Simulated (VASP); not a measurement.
# Br (Fm-3m) in VASP: a series of runs

Br is run at these levels: PBE; tasks: relaxation of cell and atoms, single point.

All numbers are computed with VASP 6.6.1; they aren't measurements. Logs are shortened: lines on timing, memory, paths and dates and some standing lists are left out, and cuts for length are marked.

### 1 The cell of the first run

Symmetry: Fm-3m, No. 225, cubic system. The conventional cell has a = 4.553 Å, b = 4.553 Å, c = 4.553 Å, α = 90.00°, β = 90.00°, γ = 90.00°. Within 4.2 Å of Br (site symmetry m-3m) lie 12 Br at 3.22 Å.

### 2 Relaxation of cell and atoms, PBE, target pressure 4.3 GPa, at which the enthalpy is minimised

INCAR reads:

```
SYSTEM = Br
ALGO     = Normal         ! electronic algorithm
EDIFF    = 1E-7           ! SCF threshold, eV
EDIFFG   = -0.005         ! ionic threshold
ENCUT    = 500            ! plane-wave cutoff, eV
GGA      = PE             ! functional
GGA_COMPAT= .FALSE.      
IBRION   = 2              ! ionic algorithm
ISIF     = 3              ! what is computed and relaxed
ISMEAR   = -1             ! smearing method
LASPH    = .TRUE.         ! aspherical terms in the spheres
LCHARG   = .FALSE.        ! write CHGCAR
LREAL    = .FALSE.        ! projectors in reciprocal space
LWAVE    = .FALSE.        ! write WAVECAR
NELM     = 120            ! most SCF steps
NELMIN   = 4            
NSW      = 60             ! ionic steps
PREC     = Accurate       ! precision mode
PSTRESS  = 43.0         
SIGMA    = 0.08           ! smearing width, eV
```

KPOINTS reads:

```
k-points
0
G
  14 14 14
  0 0 0
```

POSCAR reads:

```
Br
1.0
    0.0000000000      2.2767494324      2.2767494324
    2.2767494324      0.0000000000      2.2767494324
    2.2767494324      2.2767494324      0.0000000000
Br
1
Direct
    0.0000000000      0.0000000000      0.0000000000
```

Potentials or basis: VASP PAW PBE potentials, release 64 (Br).

Command:

```
$ cat potpaw_PBE.64/Br/POTCAR > POTCAR
$ mpirun -np 1 vasp_std > vasp.out
```

OUTCAR:

```text
SYSTEM = Br
   EDIFF = 1E-7
   EDIFFG = -0.005
   ENCUT = 500
   GGA = PE
   IBRION = 2
   ISIF = 3
   ISMEAR = -1
   LASPH = .TRUE.
   LREAL = .FALSE.
   NELM = 120
   NELMIN = 4
   NSW = 60
   PREC = Accurate
   PSTRESS = 43.0

 ion  position               nearest neighbor table
   1  0.000  0.000  0.000-

  LATTYP: Found a face centered cubic cell.
 ALAT       =     4.5534988648

  Lattice vectors:

 A1 = (   0.0000000000,   2.2767494324,   2.2767494324)
 A2 = (   2.2767494324,   0.0000000000,   2.2767494324)
 A3 = (   2.2767494324,   2.2767494324,   0.0000000000)

Analysis of symmetry for initial positions (statically):
=====================================================================
 Subroutine PRICEL returns:
 Original cell was already a primitive cell.

 Routine SETGRP: Setting up the symmetry group for a
 face centered cubic supercell.

 Subroutine GETGRP returns: Found 48 space group operations
 (whereof 48 operations were pure point group operations)
 out of a pool of 48 trial point group operations.

The static configuration has the point symmetry O_h .

Analysis of symmetry for dynamics (positions and initial velocities):
=====================================================================
 Subroutine PRICEL returns:
 Original cell was already a primitive cell.

 Routine SETGRP: Setting up the symmetry group for a
 face centered cubic supercell.

 Subroutine GETGRP returns: Found 48 space group operations
 (whereof 48 operations were pure point group operations)
 out of a pool of 48 trial point group operations.

The dynamic configuration has the point symmetry O_h .

 Subroutine INISYM returns: Found 48 space group operations
 (whereof 48 operations are pure point group operations),
 and found     1 'primitive' translations

----------------------------------------------------------------------------------------

                                     Primitive cell

  volume of cell :      23.6035

  direct lattice vectors                    reciprocal lattice vectors
     0.000000000  2.276749432  2.276749432    -0.219611343  0.219611343  0.219611343
     2.276749432  0.000000000  2.276749432     0.219611343 -0.219611343  0.219611343
     2.276749432  2.276749432  0.000000000     0.219611343  0.219611343 -0.219611343

  length of vectors
     3.219809925  3.219809925  3.219809925     0.380378004  0.380378004  0.380378004

  position of ions in fractional coordinates (direct lattice)
     0.000000000  0.000000000  0.000000000

  ion indices of the primitive-cell ions
   primitive index   ion index
                 1           1

----------------------------------------------------------------------------------------

 KPOINTS: k-points

Automatic generation of k-mesh.
 Grid dimensions read from file:
 generate k-points for:   14   14   14

 Generating k-lattice:

  Cartesian coordinates                     Fractional coordinates (reciprocal lattice)
    -0.015686524  0.015686524  0.015686524     0.071428571  0.000000000  0.000000000
     0.015686524 -0.015686524  0.015686524     0.000000000  0.071428571  0.000000000
     0.015686524  0.015686524 -0.015686524     0.000000000  0.000000000  0.071428571

  Length of vectors
     0.027169857  0.027169857  0.027169857

  Shift w.r.t. Gamma in fractional coordinates (k-lattice)
     0.000000000  0.000000000  0.000000000

 Subroutine IBZKPT returns following result:
 ===========================================

 Found    104 irreducible k-points:

 Following reciprocal coordinates:
            Coordinates               Weight
  0.000000  0.000000  0.000000      1.000000
  0.071429  0.000000  0.000000      8.000000
  0.142857  0.000000  0.000000      8.000000
  0.214286  0.000000  0.000000      8.000000
  0.285714  0.000000  0.000000      8.000000
  0.357143  0.000000  0.000000      8.000000
[... 16 lines left out ...]
  0.214286  0.142857  0.000000     24.000000
  0.285714  0.142857  0.000000     24.000000
 [... further k-points ...]
   k-points           NKPTS =    104   k-points in BZ     NKDIM =    104   number of bands    NBANDS=      7
   number of dos      NEDOS =    301   number of ions     NIONS =      1
   total plane-waves  NPLWV =  13824
   dimension x,y,z NGX =    24 NGY =   24 NGZ =   24
   dimension x,y,z NGXF=    48 NGYF=   48 NGZF=   48
   ions per type =               1
   NGX,Y,Z   is equivalent  to a cutoff of  12.39, 12.39, 12.39 a.u.
   NGXF,Y,Z  is equivalent  to a cutoff of  24.78, 24.78, 24.78 a.u.
 SYSTEM =  Br
   PREC   = accura    normal or accurate (medium, high low for compatibility)
   ISTART =      0    job   : 0-new  1-cont  2-samecut
   ICHARG =      2    charge: 1-file 2-atom 10-const
   ISPIN  =      1    spin polarized calculation?
   LNONCOLLINEAR =      F non collinear calculations
   LSORBIT =      F    spin-orbit coupling
   LASPH  =      T    aspherical Exc in radial PAW
   ENCUT  =  500.0 eV  36.75 Ry    6.06 a.u.   5.87  5.87  5.87*2*pi/ulx,y,z
   NELM   =    120;   NELMIN=  4; NELMDL= -5     # of ELM steps
   EDIFF  = 0.1E-06   stopping-criterion for ELM
   LREAL  =      F    real-space projection
   EDIFFG = -.5E-02   stopping-criterion for IOM
   NSW    =     60    number of steps for IOM
   IBRION =      2    ionic relax: 0-MD 1-quasi-New 2-CG
   NFREE  =      1    steps in history (QN), initial steepest desc. (CG)
   ISIF   =      3    stress and relaxation
   ISYM   =      2    0-nonsym 1-usesym 2-fastsym
   POTIM  = 0.5000    time-step for ionic-motion
   TEBEG  =    0.0;   TEEND  =   0.0 temperature during run
   PSTRESS=   43.0 pullay stress
   NELECT =       7.0000    total number of electrons
   NUPDOWN=      -1.0000    fix difference up-down
   EMIN   =  10.00;   EMAX   =-10.00  energy-range for DOS
   EFERMI =   0.00;   METHOD = LEGACY
   ISMEAR =    -1;   SIGMA  =   0.08  broadening in eV -4-tet -1-fermi 0-gaus
   EFERMI_NEDOS =   21; number of points for ismear=-14 and -15
   IALGO  =     38    algorithm
   IMIX   =      4    mixing-type and parameters
     AMIX     =   0.40;   BMIX     =  1.00
     AMIX_MAG =   1.60;   BMIX_MAG =  1.00
  volume/ion in A,a.u.               =      23.60       159.28
  Fermi-wavevector in a.u.,A,eV,Ry     =   1.091731  2.063072 16.216463  1.191876
  Thomas-Fermi vector in A             =   2.227982
   LORBIT       =      0    0 simple, 1 ext, 2 COOP (PROOUT), +10 PAW based schemes
   GGA     = PE    functional components
   LHFCALC =     F    Hartree Fock is set to
   AEXX    =    0.0000 exact exchange contribution
   IVDW    =     0    specifies the selected vdW correction
   LEPSILON=     F    determine dielectric tensor
   LRPA    =     F    only Hartree local field effects (RPA)
 conjugate gradient relaxation of ions
 non-spin polarized calculation
  energy-cutoff  :      500.00
  volume of cell :       23.60
 maximum number of plane-waves:       612
   NGX = 11   NGY = 11   NGZ = 11

 number of electron       7.0000001 magnetization

 Free energy of the ion-electron system (eV)
  ---------------------------------------------------
  ext. energy  EPLUGINS =         0.00000000
  ---------------------------------------------------
  free energy    TOTEN  =        -0.96168560 eV

  energy without entropy =       -0.93093828  energy(sigma->0) =       -0.94631194

 E-fermi :   2.7598     XC(G=0):  -9.8405

 val. band max:        2.7569750528   @ k =   0.2143   0.2143   0.0000
 cond. band min:       2.7997778119   @ k =  -0.2857   0.0714   0.0000
 fundamental gap:      0.0428027591
 Fermi energy:         2.7598220148

 k-point     1 :       0.0000    0.0000    0.0000
  band No.  band energies     occupation
      1     -13.2466      2.00000
      2       3.8365      0.00000
      3       3.8365      0.00000
      4       3.8365      0.00000
      5      11.4550      0.00000
      6      15.3333      0.00000
      7      15.3333      0.00000

 k-point     2 :       0.0714    0.0000    0.0000
  band No.  band energies     occupation
      1     -13.1789      2.00000
      2       3.3742      0.00092
      3       3.7912      0.00001
      4       3.7912      0.00001
      5      11.8237      0.00000
      6      15.0084      0.00000
      7      15.4714      0.00000

 k-point     3 :       0.1429    0.0000    0.0000
  band No.  band energies     occupation
      1     -12.9816      2.00000
      2       2.2587      1.99620
      3       3.6691      0.00002
      4       3.6691      0.00002
      5      12.4011      0.00000
      6      14.7888      0.00000
      7      15.7713      0.00000

 k-point     4 :       0.2143    0.0000    0.0000
  band No.  band energies     occupation
      1     -12.6733      2.00000
      2       0.9049      2.00000
      3       3.5036      0.00018
      4       3.5036      0.00018
      5      12.2909      0.00000
      6      15.6161      0.00000
      7      15.8384      0.00000

 k-point     5 :       0.2857    0.0000    0.0000
  band No.  band energies     occupation
      1     -12.2908      2.00000
      2      -0.4203      2.00000
      3       3.3331      0.00154
      4       3.3331      0.00154
      5      11.8548      0.00000
      6      15.4841      0.00000
      7      15.4841      0.00000
[... 161 lines left out ...]
 k-point    22 :       0.1429    0.1429    0.0000
  band No.  band energies     occupation
      1     -12.8930      2.00000
      2       2.4044      1.97673
      3       3.2758      0.00316
      4       3.2758      0.00316
      5      12.9769      0.00000
      6      13.4800      0.00000
      7      16.5094      0.00000

 k-point    23 :       0.2143    0.1429    0.0000
  band No.  band energies     occupation
      1     -12.6641      2.00000
      2       1.5225      2.00000
      3       3.0369      0.06074
      4       3.0978      0.02885
      5      12.9266      0.00000
      6      13.4102      0.00000
      7      15.9562      0.00000

 k-point    24 :       0.2857    0.1429    0.0000
  band No.  band energies     occupation
      1     -12.3397      2.00000
      2       0.3820      2.00000
      3       2.8346      0.56369
      4       2.8698      0.40365
      5      12.4993      0.00000
      6      13.8990      0.00000
      7      15.4030      0.00000

 [... further k-points ...]

------------------------ aborting loop because EDIFF is reached ----------------------------------------

  FORCE on cell =-STRESS in cart. coord.  units (eV):
  Direction    XX          YY          ZZ          XY          YZ          ZX
  --------------------------------------------------------------------------------------
  -------------------------------------------------------------------------------------
  Total        0.6354886      0.6354886      0.6354886      0.0000000     -0.0000000      0.0000000
  in kB       43.1362772     43.1362772     43.1362772      0.0000000     -0.0000000      0.0000000
  external PRESSURE =       0.1362772 kB  Pullay stress =      43.0000000 kB

 VOLUME and BASIS-vectors are now :
 -----------------------------------------------------------------------------
  energy-cutoff  :      500.00
  volume of cell :       23.60
      direct lattice vectors                 reciprocal lattice vectors
     0.000000000  2.276749432  2.276749432    -0.219611343  0.219611343  0.219611343
     2.276749432  0.000000000  2.276749432     0.219611343 -0.219611343  0.219611343
     2.276749432  2.276749432  0.000000000     0.219611343  0.219611343 -0.219611343

 POSITION                                       TOTAL-FORCE (eV/Angst)
 -----------------------------------------------------------------------------------
      0.00000      0.00000      0.00000         0.000000      0.000000     -0.000000
 -----------------------------------------------------------------------------------
    total drift:                                0.000000      0.000000     -0.000000

  FREE ENERGIE OF THE ION-ELECTRON SYSTEM (eV)
  ---------------------------------------------------
  free  energy   TOTEN  =        -0.9616855958 eV

  energy  without entropy=       -0.9309382840  energy(sigma->0) =       -0.94631194

  enthalpy is  TOTEN    =        -0.3282046159 eV   P V=        0.6334809798

 reached required accuracy - stopping structural energy minimisation
```

It took 11 s on 1 thread of Intel Xeon 8481C, shared host; peak memory 0.14 GiB.

What came out:

| Quantity | Value |
| --- | --- |
| Free energy | -0.9617 eV |
| Pressure after relaxing | 4.3 GPa |
| Band gap on the k mesh | zero (an odd number of electrons rules out a gap without spin polarisation) |

Final structure:
```
Br
1.0
     0.00000    2.27675    2.27675
     2.27675    0.00000    2.27675
     2.27675    2.27675    0.00000
Br
1
Direct
  0.00000 0.00000 0.00000
```

Levels at points of the mesh, in eV from the Fermi level:
```tsv
k point	band 1	band 2	band 3	band 4	band 5	band 6	band 7
(0.00, 0.00, 0.00)	-16.01	1.08	1.08	1.08	8.70	12.57	12.57
(0.50, 0.00, 0.00)	-14.23	-5.34	0.30	0.30	8.40	11.87	11.87
(0.50, 0.50, 0.00)	-13.61	-4.75	-1.28	-1.28	6.26	7.44	20.03
```

Caveat: the cell is relaxed towards a set pressure, so the run minimises the enthalpy, not the energy; an odd number of electrons without spin polarisation forces a metal; a magnetic or distorted state may lie lower.

### 3 Single point, PBE

This run uses another cell than the first one, of 26.49 Å³/atom.

INCAR reads:

```
SYSTEM = Br
  PREC = Accurate
  ENCUT = 500
  EDIFF = 1E-6
  ISMEAR = -1
  SIGMA = 0.08
  LREAL = .FALSE.
  LASPH = .TRUE.
  NELM = 120
  ALGO = Normal
  ISIF = 2
  LWAVE = .FALSE.
  LCHARG = .TRUE.
  GGA = PE
  LELF = .TRUE.
  LVHAR = .TRUE.
  NBANDS = 10
  GGA_COMPAT = .FALSE.
```

KPOINTS reads:

```
regular mesh
0
G
  14 14 14
  0 0 0
```

POSCAR reads:

```
Br
1.0
    0.0000000000      2.3660431952      2.3660431952
    2.3660431952      0.0000000000      2.3660431952
    2.3660431952      2.3660431952      0.0000000000
Br
1
Direct
    0.0000000000      0.0000000000      0.0000000000
```

Potentials or basis: VASP PAW PBE potentials, release 64 (Br).

Command:

```
$ cat potpaw_PBE.64/Br/POTCAR > POTCAR
$ mpirun -np 1 vasp_std > vasp.out
```

It took 14 s on 1 thread of Intel Xeon 8481C, shared host; peak memory 0.15 GiB.

The run converged. Its results:

```
Free energy            : -0.9964 eV
Pressure               : 0.0 GPa
Band gap on the k mesh : zero (an odd number of electrons rules out a gap without spin polarisation)
```

Levels at points of the mesh, in eV from the Fermi level:
```tsv
k point	band 2	band 3	band 4	band 5	band 6	band 7
(0.00, 0.00, 0.00)	0.86	0.86	0.86	7.97	12.55	12.55
(0.50, 0.00, 0.00)	-4.46	0.23	0.23	8.37	11.92	11.92
(0.50, 0.50, 0.00)	-3.97	-1.05	-1.05	6.67	7.87	18.51
```

Caveat: an odd number of electrons without spin polarisation forces a metal; a magnetic or distorted state may lie lower.

The gap in the log of VASP goes by the Fermi energy; the results here count the filled bands.